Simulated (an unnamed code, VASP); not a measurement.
# Two plane-wave programs on Li2H

```xyz
6
Lattice="2.8357 0.0000 0.0000 0.0000 4.1542 0.0000 0.0000 0.0000 5.9881" Properties=species:S:1:pos:R:3 pbc="T T T"
Li    1.4178    0.0000    2.3596
Li    0.0000    2.0771    0.8821
Li    1.4178    0.0000    5.1060
Li    0.0000    2.0771    3.6285
H     1.4178    2.0771    2.3390
H     0.0000    0.0000    3.6491
```

Change from the starting cell: the structure that the rattled cell fell into.

Alike in both runs: task relaxation of cell and atoms; functional PBE; k mesh 14 × 10 × 6; occupations gaussian, width 0.1 eV; no spin polarisation.

|  | VASP | unnamed code |
| --- | --- | --- |
| version | VASP 6.6.1 | unnamed code |
| potentials or method | VASP PAW PBE potentials, release 64 (Li_sv, H) | scalar-relativistic, plane waves, PAW |
| plane-wave cutoff (eV) | 600 | 420 |
| valence electrons in the cell | 14 | 14 |

The unnamed code gave:

| Property | Result |
| --- | --- |
| gap on the k mesh at the Fermi level, each at its own relaxed structure (eV) | none |
| relaxed volume (Å³/atom) | 11.76 |
| relaxed length of the cell vector where the two differ most in proportion (Å) | 4.177 |

What did VASP give for the same quantities?

gap on the k mesh at the Fermi level, each at its own relaxed structure (eV): none; relaxed volume (Å³/atom): 11.69; relaxed length of the cell vector where the two differ most in proportion (Å): 4.153.

A gap of «none» marks a metal or a gap that the smearing closes.

Noted on VASP's run: the cutoff is under 1.25 times that of the potentials, so the pressure is a little rough.

How long it took:

|  | VASP | unnamed code |
| --- | --- | --- |
| wall time | not given | 39 s |
| run on | 1 core | 1 thread |
| processor | AMD EPYC 9R45 (Zen 5) | Arm Neoverse V2 |
| launch command | `mpirun -np 1 vasp_std > vasp.out` | `dft run input.yaml --threads 1 --pin off --max-ram 3072MiB --backend cpu --events-out ev --progress --plain --runs-dir out` |

Each run was timed once on a host shared with other jobs, which can slow it. The unnamed code's time covers its whole relaxation, of 5 steps. The unnamed code was a development build.
